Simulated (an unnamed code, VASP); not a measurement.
# Two plane-wave programs on CdTe

The input POSCAR:

```
CdTe
1.0
   -0.1183603717      3.2599933980      3.2599933980
    3.2599933980     -0.1183603717      3.2599933980
    3.2599933980      3.2599933980     -0.1183603717
Cd Te
1 1
Direct
   -0.0034346422     -0.0034346422     -0.0034346422
    0.2534346422      0.2534346422      0.2534346422
```

Contents of INCAR.step1:

```
SYSTEM = CdTe
PREC     = Accurate       ! precision mode
ENCUT    = 520            ! plane-wave cutoff, eV
EDIFF    = 1E-5           ! SCF threshold, eV
ISMEAR   = 0              ! smearing method
SIGMA    = 0.01           ! smearing width, eV
LREAL    = .FALSE.        ! projectors in reciprocal space
LASPH    = .TRUE.         ! aspherical terms in the spheres
NELM     = 100            ! most SCF steps
ALGO     = Normal         ! electronic algorithm
ISIF     = 2              ! what is computed and relaxed
LWAVE    = .TRUE.         ! write WAVECAR
LCHARG   = .FALSE.        ! write CHGCAR
GGA      = PE             ! functional
NBANDS   = 16             ! bands
```

Contents of INCAR.step2:

```
SYSTEM = CdTe
PREC     = Accurate       ! precision mode
ENCUT    = 520            ! plane-wave cutoff, eV
EDIFF    = 1E-7           ! SCF threshold, eV
ISMEAR   = 0              ! smearing method
SIGMA    = 0.01           ! smearing width, eV
LREAL    = .FALSE.        ! projectors in reciprocal space
LASPH    = .TRUE.         ! aspherical terms in the spheres
NELM     = 100            ! most SCF steps
ALGO     = Normal         ! electronic algorithm
ISIF     = 2              ! what is computed and relaxed
LWAVE    = .FALSE.        ! write WAVECAR
LCHARG   = .FALSE.        ! write CHGCAR
GGA      = PE             ! functional
LHFCALC  = .TRUE.         ! exact exchange
HFSCREEN = 0.2079         ! screening, 1/A
PRECFOCK = Normal       
ISTART   = 1            
NBANDS   = 16             ! bands
```

File KPOINTS:

```
regular mesh
0
G
  4 4 4
  0 0 0
```

Input for the unnamed code:

```yaml
crystal:
  lattice:
    - [-0.1183603717, 3.259993398, 3.259993398]
    - [3.259993398, -0.1183603717, 3.259993398]
    - [3.259993398, 3.259993398, -0.1183603717]
  atoms:
    - { symbol: Cd, position: [-0.0034346422, -0.0034346422, -0.0034346422] }
    - { symbol: Te, position: [0.2534346422, 0.2534346422, 0.2534346422] }
kpoints:
  mp_grid: { grid: [4, 4, 4] }
  band_path:
    path:
      - [0.0, 0.0, 0.0]
      - [-0.5, -0.5, 0.0]
      - [-0.375, -0.375, 0.25]
      - [-0.375, 0.0, 0.375]
      - [0.0, 0.0, 0.5]
      - [-0.5, -0.25, 0.25]
      - [-0.020833, 0.002604, 0.018229]
    npoints: 1
hamiltonian:
  xc: hse06
scf:
  occupations: { method: fixed }
  n_extra_bands: 4
output:
  forces: true
  stress: true
  eigenvalues: true
  write_density: true
  write_potential: true
  elf: true
  volumetric_format: npy
```

Change from the starting cell: epitaxial_111 strain +3.0%.

Alike in both runs: task single point; functional HSE06; k mesh 4 × 4 × 4; no spin polarisation.

|  | VASP | unnamed code |
| --- | --- | --- |
| version | VASP 6.6.1 | unnamed code |
| potentials or method | VASP PAW PBE potentials, release 64 (Cd, Te) | plane waves, PAW |
| plane-wave cutoff (eV) | 520 | 420 |
| occupations | gaussian, width 0.01 eV | fixed |
| valence electrons in the cell | 18 | 36 |

The unnamed code gave:

- gap on the k mesh at the Fermi level (eV): 1.25
- pressure (GPa): -1.1
- traceless stress, the component that is largest in VASP (GPa): 0.67
- rms of the force components (eV/Å): 0.009

Problem. Estimate VASP's values.

Solution. gap on the k mesh at the Fermi level (eV): 1.18; pressure (GPa): -1.1; traceless stress, the component that is largest in VASP (GPa): 0.67; rms of the force components (eV/Å): 0.009.

Atom by atom the forces differ by 0.000 eV/Å (rms over components). VASP's potentials hold 18 valence electrons a cell and the unnamed code's 36, so a difference there can come from the potentials and not from the codes. The unnamed code's warnings: stress exchange threshold loose, stress scf threshold loose.

Spin-orbit coupling is off throughout.

Cost of the runs:

|  | unnamed code | VASP |
| --- | --- | --- |
| wall time | 20 s | not given |
| run on | 2 threads | 1 core |
| processor | AMD EPYC 7R13 (Zen 3) | Intel Xeon 6975P-C (Granite Rapids) |
| GPUs | 1 NVIDIA H100 GPU | none |
| launch command | not recorded | `mpirun -np 1 vasp_std > vasp.out` |

Each run was timed once on a host shared with other jobs, which can slow it. A time includes anything else that the run computed. The unnamed code was a development build.
